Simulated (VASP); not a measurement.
# Ga11O15 in VASP: single point with PBE+D3(BJ)

Aim: the single point of Ga11O15 with PBE+D3(BJ).

Program: VASP 6.6.1. These are calculated values, not measurements. Logs are shortened: lines on timing, memory, paths and dates and some standing lists are left out, and cuts for length are marked.

## 1. The cell of the first run

The cell holds a slab with vacuum, 26 atoms: a = 5.029 Å, b = 5.029 Å, c = 29.820 Å, α = 90.00°, β = 90.00°, γ = 120.00°.

## 2. Single point, PBE+D3(BJ)

File INCAR:

```
SYSTEM = Ga11O15
PREC = Accurate
ENCUT = 520
EDIFF = 1E-6
ISMEAR = 0
SIGMA = 0.05
LREAL = .FALSE.
LASPH = .TRUE.
NELM = 120
ALGO = Normal
ISIF = 2
LWAVE = .FALSE.
LCHARG = .TRUE.
LDIPOL = .TRUE.
IDIPOL = 3
DIPOL = 0.5 0.5 0.395
GGA = PE
IVDW = 12
LELF = .TRUE.
LVHAR = .TRUE.
LVACPOTAV = .TRUE.
NBANDS = 136
GGA_COMPAT = .FALSE.
NELMDL = -8
```

File KPOINTS:

```
regular mesh
0
G
  9 9 1
  0 0 0
```

File POSCAR:

```
Ga11O15
1.0
    2.5146008299      4.3554163981      0.0000000000
   -5.0292016597      0.0000000000      0.0000000000
    0.0000000000      0.0000000000     29.8195795284
Ga O
11 15
Direct
    0.6666666667      0.3333333333      0.2320526328
    1.0000000000      1.0000000000      0.2644924579
    0.3333333333      0.6666666667      0.2768814277
    0.6666666667      0.3333333333      0.3400058910
    1.0000000000      1.0000000000      0.3584690828
    0.3333333333      0.6666666667      0.4138594423
    0.6666666667      0.3333333333      0.4354792369
    1.0000000000      0.0000000000      0.4899795753
    0.3333333333      0.6666666667      0.5103266088
    0.6666666667      0.3333333333      0.5702662245
    1.0000000000      0.0000000000      0.5847414481
    0.0296103512      0.3482781054      0.2343640221
    0.6517218946      0.6813322458      0.2343640221
    0.3186677542      0.9703896488      0.2343640221
    0.3090733523      0.3100266031      0.3105597354
    0.6899733969      0.9990467492      0.3105597354
    1.0009532508      0.6909266477      0.3105597354
    0.3619186562      0.0308437966      0.3869509030
    0.9691562034      0.3310748597      0.3869509030
    0.6689251403      0.6380813438      0.3869509030
    0.6363874219      0.9695107859      0.4625127805
    0.0304892141      0.6668766360      0.4625127805
    0.3331233640      0.3636125781      0.4625127805
    0.6934835309      0.6959973742      0.5386632779
    0.3040026258      0.9974861567      0.5386632779
    1.0025138433      0.3065164691      0.5386632779
```

Potentials or basis: VASP PAW PBE potentials, release 64 (Ga_d, O).

The run is started by

```console
$ cat potpaw_PBE.64/Ga_d/POTCAR potpaw_PBE.64/O/POTCAR > POTCAR
$ mpirun -np 1 vasp_std > vasp.out
```

OUTCAR:

```text
SYSTEM = Ga11O15
   PREC = Accurate
   ENCUT = 520
   EDIFF = 1E-6
   ISMEAR = 0
   LREAL = .FALSE.
   LASPH = .TRUE.
   NELM = 120
   ISIF = 2
   GGA = PE
   IVDW = 12
   NELMDL = -8
 IVDW          = 12

 ion  position               nearest neighbor table
   1  0.667  0.333  0.232-  12 1.79  14 1.79  13 1.79
   2  0.000  0.000  0.264-  12 1.91  13 1.91  14 1.91  17 2.08  15 2.08  16 2.08   5 2.80
   3  0.333  0.667  0.277-  17 2.01  16 2.01  15 2.01  14 2.01  12 2.01  13 2.01
   4  0.667  0.333  0.340-  16 1.95  17 1.95  15 1.95  19 2.07  18 2.07  20 2.07   7 2.85
   5  0.000  0.000  0.358-  18 1.94  20 1.94  19 1.94  17 2.11  15 2.11  16 2.11   2 2.80
   6  0.333  0.667  0.414-  18 1.94  19 1.94  20 1.94  22 2.10  21 2.10  23 2.10   9 2.88
   7  0.667  0.333  0.435-  21 1.93  22 1.93  23 1.93  19 2.10  18 2.10  20 2.10   4 2.85
   8  0.000  0.000  0.490-  22 1.94  23 1.94  21 1.94  26 2.11  24 2.11  25 2.11  11 2.83
   9  0.333  0.667  0.510-  25 1.94  26 1.94  24 1.94  22 2.09  21 2.09  23 2.09   6 2.88
  10  0.667  0.333  0.570-  26 2.00  25 2.00  24 2.00
  11  0.000  0.000  0.585-  26 2.06  24 2.06  25 2.06   8 2.83
  12  0.030  0.348  0.234-   1 1.79   2 1.91   3 2.01
  13  0.652  0.681  0.234-   1 1.79   2 1.91   3 2.01
  14  0.319  0.970  0.234-   1 1.79   2 1.91   3 2.01
  15  0.309  0.310  0.311-   4 1.95   3 2.01   2 2.08   5 2.11
  16  0.690  0.999  0.311-   4 1.95   3 2.01   2 2.08   5 2.11
  17  0.001  0.691  0.311-   4 1.95   3 2.01   2 2.08   5 2.11
  18  0.362  0.031  0.387-   6 1.94   5 1.94   4 2.07   7 2.10
  19  0.969  0.331  0.387-   6 1.94   5 1.94   4 2.07   7 2.10
  20  0.669  0.638  0.387-   6 1.94   5 1.94   4 2.07   7 2.10
  21  0.636  0.970  0.463-   7 1.93   8 1.94   9 2.09   6 2.10
  22  0.030  0.667  0.463-   7 1.93   8 1.94   9 2.09   6 2.10
  23  0.333  0.364  0.463-   7 1.93   8 1.94   9 2.09   6 2.10
  24  0.693  0.696  0.539-   9 1.94  10 2.00  11 2.06   8 2.11
  25  0.304  0.997  0.539-   9 1.94  10 2.00  11 2.06   8 2.11
  26  0.003  0.307  0.539-   9 1.94  10 2.00  11 2.06   8 2.11

  LATTYP: Found a hexagonal cell.
 ALAT       =     5.0292016598
 C/A-ratio  =     5.9292869019

  Lattice vectors:

 A1 = (   2.5146008299,   4.3554163981,   0.0000000000)
 A2 = (  -5.0292016597,   0.0000000000,   0.0000000000)
 A3 = (   0.0000000000,   0.0000000000,  29.8195795284)

Analysis of symmetry for initial positions (statically):
=====================================================================
 Subroutine PRICEL returns:
 Original cell was already a primitive cell.

 Routine SETGRP: Setting up the symmetry group for a
 hexagonal supercell.

 Subroutine GETGRP returns: Found  3 space group operations
 (whereof  3 operations were pure point group operations)
 out of a pool of 24 trial point group operations.

The static configuration has the point symmetry C_3 .

Analysis of symmetry for dynamics (positions and initial velocities):
=====================================================================
 Subroutine PRICEL returns:
 Original cell was already a primitive cell.

 Routine SETGRP: Setting up the symmetry group for a
 hexagonal supercell.

 Subroutine GETGRP returns: Found  3 space group operations
 (whereof  3 operations were pure point group operations)
 out of a pool of 24 trial point group operations.

The dynamic configuration has the point symmetry C_3 .

 Subroutine INISYM returns: Found  3 space group operations
 (whereof  3 operations are pure point group operations),
 and found     1 'primitive' translations

----------------------------------------------------------------------------------------

                                     Primitive cell

  volume of cell :     653.1760

  direct lattice vectors                    reciprocal lattice vectors
     2.514600830  4.355416398  0.000000000     0.000000000  0.229599172  0.000000000
    -5.029201660  0.000000000  0.000000000    -0.198838716  0.114799586  0.000000000
     0.000000000  0.000000000 29.819579528     0.000000000  0.000000000  0.033535013

  length of vectors
     5.029201660  5.029201660 29.819579528     0.229599172  0.229599172  0.033535013

  position of ions in fractional coordinates (direct lattice)
     0.666666667  0.333333333  0.232052633
     0.000000000  0.000000000  0.264492458
     0.333333333  0.666666667  0.276881428
     0.666666667  0.333333333  0.340005891
     0.000000000  0.000000000  0.358469083
     0.333333333  0.666666667  0.413859442
[... 18 lines left out ...]
     0.304002626  0.997486157  0.538663278
     0.002513843  0.306516469  0.538663278

[... 48 lines left out ...]
     0.000000000  0.000000000  0.000000000

 Subroutine IBZKPT returns following result:
 ===========================================

 Found     15 irreducible k-points:

 Following reciprocal coordinates:
            Coordinates               Weight
  0.000000  0.000000  0.000000      1.000000
  0.111111  0.000000  0.000000      6.000000
  0.222222  0.000000  0.000000      6.000000
  0.333333  0.000000  0.000000      6.000000
  0.444444  0.000000  0.000000      6.000000
  0.111111  0.111111  0.000000      6.000000
  0.222222  0.111111  0.000000      6.000000
 -0.222222  0.333333  0.000000      6.000000
  0.333333  0.111111  0.000000      6.000000
 -0.333333  0.444444  0.000000      6.000000
  0.444444  0.111111  0.000000      6.000000
  0.222222  0.222222  0.000000      6.000000
  0.333333  0.222222  0.000000      6.000000
 -0.333333 -0.444444  0.000000      6.000000
  0.333333  0.333333  0.000000      2.000000
   k-points           NKPTS =     15   k-points in BZ     NKDIM =     15   number of bands    NBANDS=    136
   number of dos      NEDOS =    301   number of ions     NIONS =     26
   total plane-waves  NPLWV = 358400
   dimension x,y,z NGX =    40 NGY =   40 NGZ =  224
   dimension x,y,z NGXF=    80 NGYF=   80 NGZF=  448
   ions per type =              11  15
   NGX,Y,Z   is equivalent  to a cutoff of  13.22, 13.22, 12.49 a.u.
   NGXF,Y,Z  is equivalent  to a cutoff of  26.44, 26.44, 24.98 a.u.
 SYSTEM =  Ga11O15
   PREC   = accura    normal or accurate (medium, high low for compatibility)
   ISTART =      0    job   : 0-new  1-cont  2-samecut
   ICHARG =      2    charge: 1-file 2-atom 10-const
   ISPIN  =      1    spin polarized calculation?
   LNONCOLLINEAR =      F non collinear calculations
   LSORBIT =      F    spin-orbit coupling
   LASPH  =      T    aspherical Exc in radial PAW
   ENCUT  =  520.0 eV  38.22 Ry    6.18 a.u.   9.35  9.35 55.44*2*pi/ulx,y,z
   NELM   =    120;   NELMIN=  2; NELMDL= -8     # of ELM steps
   EDIFF  = 0.1E-05   stopping-criterion for ELM
   LREAL  =      F    real-space projection
   EDIFFG = 0.1E-04   stopping-criterion for IOM
   NSW    =      0    number of steps for IOM
   IBRION =     -1    ionic relax: 0-MD 1-quasi-New 2-CG
   NFREE  =      0    steps in history (QN), initial steepest desc. (CG)
   ISIF   =      2    stress and relaxation
   ISYM   =      2    0-nonsym 1-usesym 2-fastsym
   POTIM  = 0.5000    time-step for ionic-motion
   TEBEG  =    0.0;   TEEND  =   0.0 temperature during run
   PSTRESS=    0.0 pullay stress
   NELECT =     233.0000    total number of electrons
   NUPDOWN=      -1.0000    fix difference up-down
   EMIN   =  10.00;   EMAX   =-10.00  energy-range for DOS
   EFERMI =   0.00;   METHOD = LEGACY
   ISMEAR =     0;   SIGMA  =   0.05  broadening in eV -4-tet -1-fermi 0-gaus
   EFERMI_NEDOS =   21; number of points for ismear=-14 and -15
   IALGO  =     38    algorithm
   IMIX   =      4    mixing-type and parameters
     AMIX     =   0.40;   BMIX     =  1.00
     AMIX_MAG =   1.60;   BMIX_MAG =  1.00
  volume/ion in A,a.u.               =      25.12       169.53
  Fermi-wavevector in a.u.,A,eV,Ry     =   1.161048  2.194062 18.341085  1.348032
  Thomas-Fermi vector in A             =   2.297624
   LORBIT       =      0    0 simple, 1 ext, 2 COOP (PROOUT), +10 PAW based schemes
   GGA     = PE    functional components
   LHFCALC =     F    Hartree Fock is set to
   AEXX    =    0.0000 exact exchange contribution
   IVDW    =    12    specifies the selected vdW correction
   LEPSILON=     F    determine dielectric tensor
   LRPA    =     F    only Hartree local field effects (RPA)
 non-spin polarized calculation
 Gauss-broadening in eV      SIGMA  =   0.05
  energy-cutoff  :      520.00
  volume of cell :      653.18
 maximum number of plane-waves:     17635
 NGX is ok and might be reduce to    40
   NGX = 19   NGY = 19   NGZ =111

 dipolmoment           0.000000      0.000000     -0.028739 electrons x Angstroem

 number of electron     232.9999980 magnetization

 dipolmoment           0.000000      0.000000      0.063498 electrons x Angstroem

 Free energy of the ion-electron system (eV)
  ---------------------------------------------------
  ext. energy  EPLUGINS =         0.00000000
  ---------------------------------------------------
  free energy    TOTEN  =      -148.28966708 eV

  energy without entropy =     -148.28608077  energy(sigma->0) =     -148.28787393

 E-fermi :  -0.3278     XC(G=0):  -5.4026

 val. band max:       -0.3343811924   @ k =   0.2222   0.2222   0.0000
 cond. band min:      -0.1426185375   @ k =   0.3333   0.0000   0.0000
 fundamental gap:      0.1917626549
 Fermi energy:        -0.3278420117

 k-point     1 :       0.0000    0.0000    0.0000
  band No.  band energies     occupation
      1     -21.2149      2.00000
      2     -20.8951      2.00000
      3     -20.4606      2.00000
      4     -19.8861      2.00000
      5     -19.5049      2.00000
      6     -19.5049      2.00000
[... 1954 lines left out ...]
    127       4.5972      0.00000
    128       4.6541      0.00000
 [bands above 128 left out]

------------------------ aborting loop because EDIFF is reached ----------------------------------------

 Edisp (eV)   -4.61788

 E8    (eV) :    -1.8620

  FORCE on cell =-STRESS in cart. coord.  units (eV):
  Direction    XX          YY          ZZ          XY          YZ          ZX
  --------------------------------------------------------------------------------------
  -------------------------------------------------------------------------------------
  Total       5.69293     5.69293     2.32256     0.00000     0.00000     0.00000
  in kB      13.96420    13.96420     5.69701     0.00000     0.00000     0.00000
  external pressure =       11.21 kB  Pullay stress =        0.00 kB

 VOLUME and BASIS-vectors are now :
 -----------------------------------------------------------------------------
  energy-cutoff  :      520.00
  volume of cell :      653.18
      direct lattice vectors                 reciprocal lattice vectors
     2.514600830  4.355416398  0.000000000     0.000000000  0.229599172  0.000000000
    -5.029201660  0.000000000  0.000000000    -0.198838716  0.114799586  0.000000000
     0.000000000  0.000000000 29.819579528     0.000000000  0.000000000  0.033535013

 POSITION                                       TOTAL-FORCE (eV/Angst)
 -----------------------------------------------------------------------------------
      0.00000      2.90361      6.91971        -0.000000      0.000000     -0.042687
      0.00000      0.00000      7.88705        -0.000000      0.000000     -0.026354
     -2.51460      1.45181      8.25649        -0.000000      0.000000     -0.005529
      0.00000      2.90361     10.13883        -0.000000      0.000000     -0.010854
      0.00000      0.00000     10.68940        -0.000000      0.000000      0.009453
     -2.51460      1.45181     12.34111        -0.000000      0.000000     -0.025223
[... 18 lines left out ...]
     -4.25211      1.32406     16.06271         0.144773      0.030731     -0.072353
     -1.53521      0.01095     16.06271        -0.099001      0.110012     -0.072353
 -----------------------------------------------------------------------------------
    total drift:                                0.000001      0.000002      0.004938

  FREE ENERGIE OF THE ION-ELECTRON SYSTEM (eV)
  ---------------------------------------------------
  free  energy   TOTEN  =      -152.9075477070 eV

  energy  without entropy=     -152.9039614009  energy(sigma->0) =     -152.90575455

 vacuum level on the upper side and lower side of the slab         4.874         4.350
```

Run time: 2.4 h. Hardware: 1 thread of Intel Xeon 8259CL, shared host; peak memory 1.3 GiB.

Results:

* Free energy: -152.9075 eV
* Largest force: 0.650 eV/Å
* Band gap on the k mesh: zero (an odd number of electrons rules out a gap without spin polarisation)
* Dispersion energy per atom: -0.178 eV

Forces on the atoms (eV/Å):
```
Ga   0.000  0.000 -0.043
Ga   0.000  0.000 -0.026
Ga   0.000  0.000 -0.006
Ga   0.000  0.000 -0.011
Ga   0.000  0.000  0.009
Ga   0.000  0.000 -0.025
Ga   0.000  0.000 -0.010
Ga   0.000  0.000 -0.151
Ga   0.000  0.000 -0.041
Ga   0.000  0.000 -0.033
Ga   0.000  0.000  0.650
O   -0.004  0.013 -0.028
O   -0.009 -0.010 -0.028
O    0.013 -0.003 -0.028
O   -0.009  0.002  0.001
O    0.003 -0.009  0.001
O    0.006  0.007  0.001
O   -0.002 -0.004 -0.003
O    0.005  0.000 -0.003
O   -0.003  0.004 -0.003
O    0.002  0.008 -0.002
O   -0.008 -0.003 -0.002
O    0.006 -0.005 -0.002
O   -0.046 -0.141 -0.072
O    0.145  0.031 -0.072
O   -0.099  0.110 -0.072
```

Levels at points of the mesh, in eV from the Fermi level:
| k point | band 114 | band 115 | band 116 | band 117 | band 118 | band 119 | band 120 | band 121 |
| --- | --- | --- | --- | --- | --- | --- | --- | --- |
| (0.00, 0.00, 0.00) | -2.19 | -2.19 | -1.79 | 0.73 | 1.15 | 1.96 | 3.06 | 3.80 |

Caveat: an odd number of electrons without spin polarisation forces a metal; a magnetic or distorted state may lie lower.
